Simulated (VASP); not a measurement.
# TaN (Fm-3m) in VASP: single point with PBEsol

Aim: the single point of TaN with PBEsol.

All numbers are computed with VASP 6.6.1; they aren't measurements. Logs are shortened: lines on timing, memory, paths and dates and some standing lists are left out, and cuts for length are marked.

## Step 1: The cell of the first run

The structure is cubic, space group Fm-3m (No. 225). The conventional cell has a = 4.416 Å, b = 4.416 Å, c = 4.416 Å, α = 90.00°, β = 90.00°, γ = 90.00°. Ta (site symmetry m-3m) has 6 N at 2.21 Å within 2.9 Å. N (site symmetry m-3m) has 6 Ta at 2.21 Å within 2.9 Å.

## Step 2: Single point, PBEsol

Contents of INCAR:

```
SYSTEM = TaN
PREC = Accurate
ENCUT = 700
EDIFF = 1E-6
ISMEAR = 1
SIGMA = 0.1
LREAL = Auto
LASPH = .True.
NELM = 120
ALGO = Normal
ISIF = 2
LWAVE = .False.
LCHARG = .False.
GGA = PS
NBANDS = 86
GGA_COMPAT = .False.
```

Contents of KPOINTS:

```
regular mesh
0
Gamma
  4 4 4
  0 0 0
```

Contents of POSCAR:

```
TaN
1.0
    0.0000000000      4.4157308772      4.4157308772
    4.4157308772      0.0000000000      4.4157308772
    4.4157308772      4.4157308772      0.0000000000
Ta N
8 8
Direct
    0.2500000000      0.2500000000      0.2500000000
    0.2500000000      0.2500000000      0.7500000000
    0.2500000000      0.7500000000      0.2500000000
    0.2500000000      0.7500000000      0.7500000000
    0.7500000000      0.2500000000      0.2500000000
    0.7500000000      0.2500000000      0.7500000000
    0.7500000000      0.7500000000      0.2500000000
    0.7500000000      0.7500000000      0.7500000000
    0.0000000000      0.0000000000      0.0000000000
    0.0000000000      0.0000000000      0.5000000000
    0.0000000000      0.5000000000      0.0000000000
    0.0000000000      0.5000000000      0.5000000000
    0.5000000000      0.0000000000      0.0000000000
    0.5000000000      0.0000000000      0.5000000000
    0.5000000000      0.5000000000      0.0000000000
    0.5000000000      0.5000000000      0.5000000000
```

Potentials or basis: VASP PAW PBE potentials, release 64 (Ta_sv_GW, N).

Command:

```bash
> cat potpaw_PBE.64/Ta_sv_GW/POTCAR potpaw_PBE.64/N/POTCAR > POTCAR
> mpirun -np 1 vasp_std > vasp.out
```

OUTCAR:

```text
SYSTEM = TaN
   PREC = Accurate
   ENCUT = 700
   EDIFF = 1E-6
   ISMEAR = 1
   LREAL = Auto
   LASPH = .True.
   NELM = 120
   ISIF = 2
   GGA = PS

 ion  position               nearest neighbor table
   1  0.250  0.250  0.250-  10 2.21  11 2.21  12 2.21  13 2.21  14 2.21  15 2.21   2 3.12   3 3.12
                             5 3.12   2 3.12   4 3.12   6 3.12   3 3.12   4 3.12   7 3.12   5 3.12
   2  0.250  0.250  0.750-   9 2.21  11 2.21  12 2.21  13 2.21  14 2.21  16 2.21   1 3.12   4 3.12
                             6 3.12   1 3.12   3 3.12   5 3.12   3 3.12   4 3.12   8 3.12   5 3.12
   3  0.250  0.750  0.250-   9 2.21  10 2.21  12 2.21  13 2.21  15 2.21  16 2.21   1 3.12   4 3.12
                             7 3.12   2 3.12   4 3.12   8 3.12   1 3.12   2 3.12   5 3.12   5 3.12
   4  0.250  0.750  0.750-   9 2.21  10 2.21  11 2.21  14 2.21  15 2.21  16 2.21   2 3.12   3 3.12
                             8 3.12   1 3.12   3 3.12   7 3.12   1 3.12   2 3.12   6 3.12   6 3.12
   5  0.750  0.250  0.250-   9 2.21  10 2.21  11 2.21  14 2.21  15 2.21  16 2.21   1 3.12   6 3.12
                             7 3.12   2 3.12   6 3.12   8 3.12   3 3.12   7 3.12   8 3.12   1 3.12
   6  0.750  0.250  0.750-   9 2.21  10 2.21  12 2.21  13 2.21  15 2.21  16 2.21   2 3.12   5 3.12
                             8 3.12   1 3.12   5 3.12   7 3.12   4 3.12   7 3.12   8 3.12   1 3.12
   7  0.750  0.750  0.250-   9 2.21  11 2.21  12 2.21  13 2.21  14 2.21  16 2.21   3 3.12   5 3.12
                             8 3.12   4 3.12   6 3.12   8 3.12   1 3.12   5 3.12   6 3.12   1 3.12
   8  0.750  0.750  0.750-  10 2.21  11 2.21  12 2.21  13 2.21  14 2.21  15 2.21   4 3.12   6 3.12
                             7 3.12   3 3.12   5 3.12   7 3.12   2 3.12   5 3.12   6 3.12   2 3.12
   9  0.000  0.000  0.000-   2 2.21   3 2.21   4 2.21   5 2.21   6 2.21   7 2.21
[... 13 lines left out ...]
 A1 = (   0.0000000000,   4.4157308772,   4.4157308772)
 A2 = (   4.4157308772,   0.0000000000,   4.4157308772)
 A3 = (   4.4157308772,   4.4157308772,   0.0000000000)

Analysis of symmetry for initial positions (statically):
=====================================================================
 Subroutine PRICEL returns following result:

  LATTYP: Found a face centered cubic cell.
 ALAT       =     4.4157308772

  Lattice vectors:

 A1 = (   0.0000000000,   2.2078654386,   2.2078654386)
 A2 = (   2.2078654386,   0.0000000000,   2.2078654386)
 A3 = (   2.2078654386,   2.2078654386,   0.0000000000)

   8 primitive cells build up your supercell.

 Routine SETGRP: Setting up the symmetry group for a
 face centered cubic supercell.

 Subroutine GETGRP returns: Found 48 space group operations
 (whereof 48 operations were pure point group operations)
 out of a pool of 48 trial point group operations.

The static configuration has the point symmetry O_h .

Analysis of symmetry for dynamics (positions and initial velocities):
=====================================================================
 Subroutine PRICEL returns following result:

  LATTYP: Found a face centered cubic cell.
 ALAT       =     4.4157308772
[... 116 lines left out ...]
   IALGO  =     38    algorithm
   IMIX   =      4    mixing-type and parameters
     AMIX     =   0.40;   BMIX     =  1.00
     AMIX_MAG =   1.60;   BMIX_MAG =  1.00
  volume/ion in A,a.u.               =      10.76        72.63
  Fermi-wavevector in a.u.,A,eV,Ry     =   1.542350  2.914620 32.366150  2.378845
  Thomas-Fermi vector in A             =   2.648167
   LORBIT       =      0    0 simple, 1 ext, 2 COOP (PROOUT), +10 PAW based schemes
   GGA     = PS    functional components
   LHFCALC =     F    Hartree Fock is set to
   AEXX    =    0.0000 exact exchange contribution
   IVDW    =     0    specifies the selected vdW correction
   LEPSILON=     F    determine dielectric tensor
   LRPA    =     F    only Hartree local field effects (RPA)
 non-spin polarized calculation
 Methfessel and Paxton  Order N= 1 SIGMA  =   0.10
  energy-cutoff  :      700.00
  volume of cell :      172.20
 maximum number of plane-waves:      7283
 NGX is ok and might be reduce to    54

 number of electron     144.0000003 magnetization

 Free energy of the ion-electron system (eV)
  ---------------------------------------------------
  ext. energy  EPLUGINS =         0.00000000
  ---------------------------------------------------
  free energy    TOTEN  =      -205.77088383 eV

  energy without entropy =     -205.77431452  energy(sigma->0) =     -205.77202739

 E-fermi :  13.4796     XC(G=0): -13.8853

 val. band max:       13.4390491365   @ k =  -0.2500   0.5000   0.2500
 cond. band min:      13.4889970069   @ k =   0.0000   0.0000   0.0000
 fundamental gap:      0.0499478704
 Fermi energy:        13.4795874533

 k-point     1 :       0.0000    0.0000    0.0000
  band No.  band energies     occupation
      1     -56.0614      2.00000
      2     -56.0082      2.00000
      3     -56.0082      2.00000
      4     -56.0082      2.00000
      5     -56.0082      2.00000
      6     -55.9910      2.00000
[... 685 lines left out ...]
     83      15.0518     -0.00000
     84      15.0519     -0.00000
 [bands above 84 left out]

------------------------ aborting loop because EDIFF is reached ----------------------------------------

  FORCE on cell =-STRESS in cart. coord.  units (eV):
  Direction    XX          YY          ZZ          XY          YZ          ZX
  --------------------------------------------------------------------------------------
  -------------------------------------------------------------------------------------
  Total       -9.7850228     -9.7850228     -9.7850228     -0.0000000     -0.0000000      0.0000000
  in kB      -91.0405009    -91.0405009    -91.0405009     -0.0000000     -0.0000000      0.0000000
  external PRESSURE =     -91.0405009 kB  Pullay stress =       0.0000000 kB

 VOLUME and BASIS-vectors are now :
 -----------------------------------------------------------------------------
  energy-cutoff  :      700.00
  volume of cell :      172.20
      direct lattice vectors                 reciprocal lattice vectors
     0.000000000  4.415730877  4.415730877    -0.113231538  0.113231538  0.113231538
     4.415730877  0.000000000  4.415730877     0.113231538 -0.113231538  0.113231538
     4.415730877  4.415730877  0.000000000     0.113231538  0.113231538 -0.113231538

 POSITION                                       TOTAL-FORCE (eV/Angst)
 -----------------------------------------------------------------------------------
      2.20787      2.20787      2.20787         0.000000      0.000000     -0.000000
      4.41573      4.41573      2.20787        -0.000000      0.000000      0.000000
      4.41573      2.20787      4.41573         0.000000      0.000000     -0.000000
      6.62360      4.41573      4.41573         0.000000      0.000000      0.000000
      2.20787      4.41573      4.41573        -0.000000     -0.000000     -0.000000
      4.41573      6.62360      4.41573        -0.000000      0.000000      0.000000
[... 8 lines left out ...]
      2.20787      2.20787      4.41573        -0.000000     -0.000000      0.000000
      4.41573      4.41573      4.41573        -0.000000     -0.000000      0.000000
 -----------------------------------------------------------------------------------
    total drift:                               -0.000000     -0.000000      0.000000

  FREE ENERGIE OF THE ION-ELECTRON SYSTEM (eV)
  ---------------------------------------------------
  free  energy   TOTEN  =      -205.7708838272 eV

  energy  without entropy=     -205.7743145187  energy(sigma->0) =     -205.77202739
```

OSZICAR:

```text
N       E                     dE             d eps       ncg     rms          rms(c)
DAV:   1     0.158555173457E+04    0.15856E+04   -0.10534E+05  1376   0.217E+03
DAV:   2    -0.836324368169E+02   -0.16692E+04   -0.16253E+04  1712   0.540E+02
DAV:   3    -0.231774493080E+03   -0.14814E+03   -0.14591E+03  1776   0.175E+02
DAV:   4    -0.237415999448E+03   -0.56415E+01   -0.55553E+01  1808   0.291E+01
DAV:   5    -0.237571131514E+03   -0.15513E+00   -0.15191E+00  1728   0.506E+00    0.138E+02
DAV:   6    -0.206692401099E+03    0.30879E+02   -0.17373E+02  1698   0.395E+01    0.186E+02
DAV:   7    -0.208290932518E+03   -0.15985E+01   -0.10342E+01  1768   0.982E+00    0.172E+02
DAV:   8    -0.214700669140E+03   -0.64097E+01   -0.55042E+01  1646   0.210E+01    0.292E+02
DAV:   9    -0.207310460108E+03    0.73902E+01   -0.78108E+01  1608   0.262E+01    0.270E+02
DAV:  10    -0.206897369675E+03    0.41309E+00   -0.28865E+00  1612   0.731E+00    0.163E+02
DAV:  11    -0.205817934085E+03    0.10794E+01   -0.39025E+00  1654   0.576E+00    0.512E+01
DAV:  12    -0.205773227717E+03    0.44706E-01   -0.34840E-01  1880   0.209E+00    0.287E+00
DAV:  13    -0.205771319269E+03    0.19084E-02   -0.96814E-03  1714   0.318E-01    0.340E+00
DAV:  14    -0.205771103041E+03    0.21623E-03   -0.16973E-03  1832   0.198E-01    0.860E-01
DAV:  15    -0.205770887075E+03    0.21597E-03   -0.90806E-04  1736   0.847E-02    0.773E-02
DAV:  16    -0.205770883373E+03    0.37029E-05   -0.53067E-05  1640   0.252E-02    0.188E-01
DAV:  17    -0.205770883827E+03   -0.45460E-06   -0.21152E-06  1168   0.528E-03
   1 F= -.20577088E+03 E0= -.20577203E+03  d E =0.343069E-02
```

stdout:

```text
POSCAR found type information on POSCAR TaN
 POSCAR found :  2 types and      16 ions
 scaLAPACK will be used
 -----------------------------------------------------------------------------
|                                                                             |
|                                                                             |
|     You enforced a specific xc type in the INCAR file but a different       |
|     I HOPE YOU KNOW WHAT YOU ARE DOING!                                     |
|                                                                             |
 -----------------------------------------------------------------------------

 LDA part: xc-table for (Slater+PW92), standard interpolation
 POSCAR, INCAR and KPOINTS ok, starting setup
 FFT: planning ... GRIDC
 FFT: planning ... GRID_SOFT
 FFT: planning ... GRID
 WAVECAR not read
 entering main loop
```

Run time: 17 min. Hardware: 1 thread of AMD EPYC 7R43 (Zen 3), shared host; peak memory 0.4 GiB.

Results:

* Free energy: -205.7709 eV
* Pressure: -9.1 GPa
* Band gap on the k mesh: zero (bands 72 and 73 overlap by 1.06 eV)

Levels at points of the mesh, in eV from the Fermi level:
```csv
k point,band 67,band 68,band 69,band 70,band 71,band 72,band 73,band 74,band 75,band 76
"(0.00, 0.00, 0.00)",-3.78,-2.11,-2.11,-2.11,0.01,0.01,1.40,1.85,1.85,1.85
"(0.50, 0.00, 0.00)",-2.05,-2.05,-2.05,-2.05,-0.80,-0.80,-0.42,-0.42,-0.42,-0.42
"(0.50, 0.50, 0.00)",-0.21,-0.21,-0.21,-0.21,0.38,0.38,0.38,0.38,0.61,0.61
```

Caveat: the cell stands under tension; the PAW data sets were made with another functional, which shifts forces and pressure a little; spin-orbit coupling is left out, which moves the levels of the heavy elements.

The gap in the log of VASP goes by the Fermi energy; the results here count the filled bands.